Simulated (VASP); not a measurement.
Here is a VASP 6.6.1 calculation.

File INCAR:

```
SYSTEM = ScHO2
ALGO = Normal
EDIFF = 1E-7
ENCUT = 520
GGA = PS
ISIF = 2
ISMEAR = 0
LASPH = .True.
LCHARG = .False.
LREAL = .False.
LWAVE = .False.
NBANDS = 20
NELM = 100
PREC = Accurate
SIGMA = 0.05
```

File KPOINTS:

```
k-points
0
Gamma
  9 9 9
  0 0 0
```

File POSCAR:

```
ScHO2
1.0
    1.6165890435      0.9333381194      4.5309241552
   -1.6165890435      0.9333381194      4.5309241552
    0.0000000000     -1.8666762389      4.5309241552
Sc H O
1 1 2
Direct
    0.0000000000      0.0000000000      0.0000000000
    0.4185790305      0.5498010224      0.5978316050
    0.5897010000      0.5897010000      0.5897010000
    0.4102990000      0.4102990000      0.4102990000
```

Potentials or basis: VASP PAW PBE potentials, release 64 (Sc_sv, H, O).

Run with:

```bash
$ cat potpaw_PBE.64/Sc_sv/POTCAR potpaw_PBE.64/H/POTCAR potpaw_PBE.64/O/POTCAR > POTCAR
$ mpirun -np 1 vasp_std > vasp.out
```

(1) What does it give for the band gap on the k mesh?

(2) Predict the pressure.

(3) Estimate the largest force.

## Answers

(1) 3.87 eV (least direct gap 4.25 eV).

(2) 0.8 GPa.

(3) 2.775 eV/Å.

Caveat: the cell differs from its parent crystal (atom 2 (H) moved by (-0.300, +0.300) A along [1 1 0] and z); the stress differs along the axes, from -5 to 12 GPa; the PAW data sets were made with another functional, which shifts forces and pressure a little.

Run time: the PBEsol single point behind this (4 atoms in its input) needed 3.7 min of wall time on one MPI rank of Intel Xeon 6975P-C (Granite Rapids). The host was shared with other jobs.
